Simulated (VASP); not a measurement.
# SiC (r.ap) in VASP: single point with PBE

Aim: the single point of SiC (r.ap) with PBE.

All numbers are computed with VASP 6.6.1; they aren't measurements. Logs are shortened: lines on timing, memory, paths and dates and some standing lists are left out, and cuts for length are marked.

**1. The cell of the first run**

The cell holds a slab with vacuum, 2 atoms: a = 3.046 Å, b = 3.046 Å, c = 22.600 Å, α = 90.00°, β = 90.00°, γ = 120.00°.

**2. Single point, PBE**

INCAR

```
  ALGO = Normal
  DIPOL = 0.5 0.5 0.334
  EDIFF = 1E-6
  ENCUT = 520
  GGA = PE
  GGA_COMPAT = F
  IDIPOL = 3
  ISIF = 2
  ISMEAR = 0
  LASPH = T
  LCHARG = F
  LDIPOL = T
  LREAL = F
  LWAVE = F
  NBANDS = 11
  NELM = 120
  NELMDL = -8
  PREC = Accurate
  SIGMA = 0.04
```

KPOINTS

```
k-points
0
Gamma
  12 12 1
```

POSCAR

```
SiC
1.0
    3.0455690678      0.0000000000      0.0000000000
   -1.5227845339      2.6375401817      0.0000000000
    0.0000000000      0.0000000000     22.6000000000
Si C
1 1
Direct
    0.3333333333      0.6666666667      0.3338206857
    0.6666666667      0.3333333333      0.3335455580
```

Potentials or basis: VASP PAW PBE potentials, release 64 (Si, C).

Launch:

```sh
$ cat potpaw_PBE.64/Si/POTCAR potpaw_PBE.64/C/POTCAR > POTCAR
$ mpirun -np 1 vasp_std > vasp.out
```

OUTCAR:

```text
EDIFF = 1E-6
   ENCUT = 520
   GGA = PE
   ISIF = 2
   ISMEAR = 0
   LASPH = T
   LREAL = F
   NELM = 120
   NELMDL = -8
   PREC = Accurate

 ion  position               nearest neighbor table
   1  0.333  0.667  0.334-   2 1.76   2 1.76   2 1.76
   2  0.667  0.333  0.334-   1 1.76   1 1.76   1 1.76

  LATTYP: Found a hexagonal cell.
 ALAT       =     3.0455690678
 C/A-ratio  =     7.4206164749

  Lattice vectors:

 A1 = (   3.0455690678,   0.0000000000,   0.0000000000)
 A2 = (  -1.5227845339,   2.6375401817,   0.0000000000)
 A3 = (   0.0000000000,   0.0000000000,  22.6000000000)

Analysis of symmetry for initial positions (statically):
=====================================================================
 Subroutine PRICEL returns:
 Original cell was already a primitive cell.

 Routine SETGRP: Setting up the symmetry group for a
 hexagonal supercell.

 Subroutine GETGRP returns: Found  6 space group operations
 (whereof  6 operations were pure point group operations)
 out of a pool of 24 trial point group operations.

The static configuration has the point symmetry C_3v.

Analysis of symmetry for dynamics (positions and initial velocities):
=====================================================================
 Subroutine PRICEL returns:
 Original cell was already a primitive cell.

 Routine SETGRP: Setting up the symmetry group for a
 hexagonal supercell.

 Subroutine GETGRP returns: Found  6 space group operations
 (whereof  6 operations were pure point group operations)
 out of a pool of 24 trial point group operations.

The dynamic configuration has the point symmetry C_3v.

 Subroutine INISYM returns: Found  6 space group operations
 (whereof  6 operations are pure point group operations),
 and found     1 'primitive' translations

----------------------------------------------------------------------------------------

                                     Primitive cell

  volume of cell :     181.5415

  direct lattice vectors                    reciprocal lattice vectors
     3.045569068  0.000000000  0.000000000     0.328345862  0.189570572  0.000000000
    -1.522784534  2.637540182  0.000000000     0.000000000  0.379141143  0.000000000
     0.000000000  0.000000000 22.600000000     0.000000000  0.000000000  0.044247788

  length of vectors
     3.045569068  3.045569068 22.600000000     0.379141143  0.379141143  0.044247788

  position of ions in fractional coordinates (direct lattice)
     0.333333333  0.666666667  0.333820686
     0.666666667  0.333333333  0.333545558

  ion indices of the primitive-cell ions
   primitive index   ion index
                 1           1
                 2           2

----------------------------------------------------------------------------------------

 KPOINTS: k-points

Automatic generation of k-mesh.
 Grid dimensions read from file:
 generate k-points for:   12   12    1

 Generating k-lattice:

  Cartesian coordinates                     Fractional coordinates (reciprocal lattice)
     0.027362155  0.015797548  0.000000000     0.083333333  0.000000000  0.000000000
     0.000000000  0.031595095  0.000000000     0.000000000  0.083333333  0.000000000
     0.000000000  0.000000000  0.044247788     0.000000000  0.000000000  1.000000000

  Length of vectors
     0.031595095  0.031595095  0.044247788

  Shift w.r.t. Gamma in fractional coordinates (k-lattice)
     0.000000000  0.000000000  0.000000000

 Subroutine IBZKPT returns following result:
 ===========================================

 Found     19 irreducible k-points:

 Following reciprocal coordinates:
            Coordinates               Weight
  0.000000  0.000000  0.000000      1.000000
  0.083333  0.000000  0.000000      6.000000
  0.166667  0.000000  0.000000      6.000000
  0.250000  0.000000  0.000000      6.000000
  0.333333  0.000000  0.000000      6.000000
  0.416667  0.000000  0.000000      6.000000
[... 11 lines left out ...]
  0.333333  0.250000  0.000000     12.000000
  0.333333  0.333333  0.000000      2.000000
   k-points           NKPTS =     19   k-points in BZ     NKDIM =     19   number of bands    NBANDS=     11
   number of dos      NEDOS =    301   number of ions     NIONS =      2
   total plane-waves  NPLWV =  96768
   dimension x,y,z NGX =    24 NGY =   24 NGZ =  168
   dimension x,y,z NGXF=    48 NGYF=   48 NGZF=  336
   ions per type =               1   1
   NGX,Y,Z   is equivalent  to a cutoff of  13.10, 13.10, 12.36 a.u.
   NGXF,Y,Z  is equivalent  to a cutoff of  26.20, 26.20, 24.72 a.u.
 SYSTEM =  unknown system
   PREC   = accura    normal or accurate (medium, high low for compatibility)
   ISTART =      0    job   : 0-new  1-cont  2-samecut
   ICHARG =      2    charge: 1-file 2-atom 10-const
   ISPIN  =      1    spin polarized calculation?
   LNONCOLLINEAR =      F non collinear calculations
   LSORBIT =      F    spin-orbit coupling
   LASPH  =      T    aspherical Exc in radial PAW
   ENCUT  =  520.0 eV  38.22 Ry    6.18 a.u.   5.66  5.66 42.02*2*pi/ulx,y,z
   NELM   =    120;   NELMIN=  2; NELMDL= -8     # of ELM steps
   EDIFF  = 0.1E-05   stopping-criterion for ELM
   LREAL  =      F    real-space projection
   EDIFFG = 0.1E-04   stopping-criterion for IOM
   NSW    =      0    number of steps for IOM
   IBRION =     -1    ionic relax: 0-MD 1-quasi-New 2-CG
   NFREE  =      0    steps in history (QN), initial steepest desc. (CG)
   ISIF   =      2    stress and relaxation
   ISYM   =      2    0-nonsym 1-usesym 2-fastsym
   POTIM  = 0.5000    time-step for ionic-motion
   TEBEG  =    0.0;   TEEND  =   0.0 temperature during run
   PSTRESS=    0.0 pullay stress
   NELECT =       8.0000    total number of electrons
   NUPDOWN=      -1.0000    fix difference up-down
   EMIN   =  10.00;   EMAX   =-10.00  energy-range for DOS
   EFERMI =   0.00;   METHOD = LEGACY
   ISMEAR =     0;   SIGMA  =   0.04  broadening in eV -4-tet -1-fermi 0-gaus
   EFERMI_NEDOS =   21; number of points for ismear=-14 and -15
   IALGO  =     38    algorithm
   IMIX   =      4    mixing-type and parameters
     AMIX     =   0.40;   BMIX     =  1.00
     AMIX_MAG =   1.60;   BMIX_MAG =  1.00
  volume/ion in A,a.u.               =      90.77       612.55
  Fermi-wavevector in a.u.,A,eV,Ry     =   0.578246  1.092727  4.549363  0.334369
  Thomas-Fermi vector in A             =   1.621475
   LORBIT       =      0    0 simple, 1 ext, 2 COOP (PROOUT), +10 PAW based schemes
   GGA     = PE    functional components
   LHFCALC =     F    Hartree Fock is set to
   AEXX    =    0.0000 exact exchange contribution
   IVDW    =     0    specifies the selected vdW correction
   LEPSILON=     F    determine dielectric tensor
   LRPA    =     F    only Hartree local field effects (RPA)
 non-spin polarized calculation
 Gauss-broadening in eV      SIGMA  =   0.04
  energy-cutoff  :      520.00
  volume of cell :      181.54
 maximum number of plane-waves:      4925
 NGX is ok and might be reduce to    24
   NGX = 11   NGY = 11   NGZ = 85

 number of electron       8.0000000 magnetization

 dipolmoment           0.000000      0.000000     -0.001491 electrons x Angstroem

 Free energy of the ion-electron system (eV)
  ---------------------------------------------------
  ext. energy  EPLUGINS =         0.00000000
  ---------------------------------------------------
  free energy    TOTEN  =       -14.01963005 eV

  energy without entropy =      -14.01963005  energy(sigma->0) =      -14.01963005

 E-fermi :  -3.3415     XC(G=0):  -1.9522

 val. band max:       -3.5202373745   @ k =   0.3333   0.3333   0.0000
 cond. band min:      -0.8840418786   @ k =   0.5000   0.0000   0.0000
 fundamental gap:      2.6361954959
 Fermi energy:        -3.3415093028

 k-point     1 :       0.0000    0.0000    0.0000
  band No.  band energies     occupation
      1     -17.3945      2.00000
      2      -7.4211      2.00000
      3      -4.7778      2.00000
      4      -4.7778      2.00000
      5      -0.3946      0.00000
      6       1.1839      0.00000
      7       1.5143      0.00000
      8       2.2152      0.00000
      9       2.2307      0.00000
     10       3.4646      0.00000
     11       3.7959      0.00000

 k-point     2 :       0.0833    0.0000    0.0000
  band No.  band energies     occupation
      1     -17.2760      2.00000
      2      -7.2971      2.00000
      3      -5.2744      2.00000
      4      -4.9159      2.00000
      5      -0.2141      0.00000
      6       1.3208      0.00000
      7       1.6664      0.00000
      8       2.3545      0.00000
      9       2.3929      0.00000
     10       3.5939      0.00000
     11       3.8943      0.00000

 k-point     3 :       0.1667    0.0000    0.0000
  band No.  band energies     occupation
      1     -16.9245      2.00000
      2      -6.9290      2.00000
      3      -6.4820      2.00000
      4      -5.2580      2.00000
      5       0.2305      0.00000
      6       1.7096      0.00000
      7       2.1075      0.00000
      8       2.6864      0.00000
      9       2.7488      0.00000
     10       3.3569      0.00000
     11       4.0019      0.00000
[... 197 lines left out ...]
 k-point    18 :       0.3333    0.2500    0.0000
  band No.  band energies     occupation
      1     -13.9406      2.00000
      2     -10.7874      2.00000
      3      -8.7598      2.00000
      4      -3.7949      2.00000
      5      -0.6362      0.00000
      6       3.5024      0.00000
      7       3.8841      0.00000
      8       5.0600      0.00000
      9       6.7401      0.00000
     10       6.8739      0.00000
     11       7.1748      0.00000

 k-point    19 :       0.3333    0.3333    0.0000
  band No.  band energies     occupation
      1     -13.6971      2.00000
      2     -10.7491      2.00000
      3      -9.2938      2.00000
      4      -3.5202      2.00000
      5      -0.8058      0.00000
      6       3.4491      0.00000
      7       3.9958      0.00000
      8       5.5303      0.00000
      9       7.2098      0.00000
     10       8.1274      0.00000
     11       8.2438      0.00000

------------------------ aborting loop because EDIFF is reached ----------------------------------------

 vacuum level on the upper side and lower side of the slab       (xc-potential included)        -0.025         0.008

  FORCE on cell =-STRESS in cart. coord.  units (eV):
  Direction    XX          YY          ZZ          XY          YZ          ZX
  --------------------------------------------------------------------------------------
  -------------------------------------------------------------------------------------
  Total        2.0843211      2.0843211     -0.0061701      0.0000000     -0.0000000     -0.0000000
  in kB       18.3949760     18.3949760     -0.0544537      0.0000000     -0.0000000     -0.0000000
  external PRESSURE =      12.2451661 kB  Pullay stress =       0.0000000 kB

 VOLUME and BASIS-vectors are now :
 -----------------------------------------------------------------------------
  energy-cutoff  :      520.00
  volume of cell :      181.54
      direct lattice vectors                 reciprocal lattice vectors
     3.045569068  0.000000000  0.000000000     0.328345862  0.189570572  0.000000000
    -1.522784534  2.637540182  0.000000000     0.000000000  0.379141143  0.000000000
     0.000000000  0.000000000 22.600000000     0.000000000  0.000000000  0.044247788

 POSITION                                       TOTAL-FORCE (eV/Angst)
 -----------------------------------------------------------------------------------
     -0.00000      1.75836      7.54435        -0.000000     -0.000000     -0.033020
      1.52278      0.87918      7.53813         0.000000      0.000000      0.033020
 -----------------------------------------------------------------------------------
    total drift:                                0.000000     -0.000000     -0.000078

  FREE ENERGIE OF THE ION-ELECTRON SYSTEM (eV)
  ---------------------------------------------------
  free  energy   TOTEN  =       -14.0196300506 eV

  energy  without entropy=      -14.0196300506  energy(sigma->0) =      -14.01963005

 vacuum level on the upper side and lower side of the slab         1.461         1.495
```

Run time: 39 s. Hardware: 1 thread of Intel Xeon Platinum 8488C (Sapphire Rapids), shared host; peak memory 0.29 GiB.

What came out:

```
Free energy            : -14.0196 eV
Largest force          : 0.033 eV/Å
Band gap on the k mesh : 2.64 eV, indirect (least direct gap 2.71 eV)
```

Forces on the atoms (eV/Å):
```
Si   0.000  0.000 -0.033
C    0.000  0.000  0.033
```

Levels at points of the mesh, in eV from the valence-band top:
| k point | band 1 | band 2 | band 3 | band 4 | band 5 | band 6 | band 7 | band 8 | band 9 |
| --- | --- | --- | --- | --- | --- | --- | --- | --- | --- |
| (0.00, 0.00, 0.00) | -13.87 | -3.90 | -1.26 | -1.26 | 3.13 | 4.70 | 5.03 | 5.74 | 5.75 |
| (0.50, 0.00, 0.00) | -10.79 | -7.95 | -2.81 | -0.72 | 2.64 | 4.13 | 8.17 | 9.27 | 9.61 |
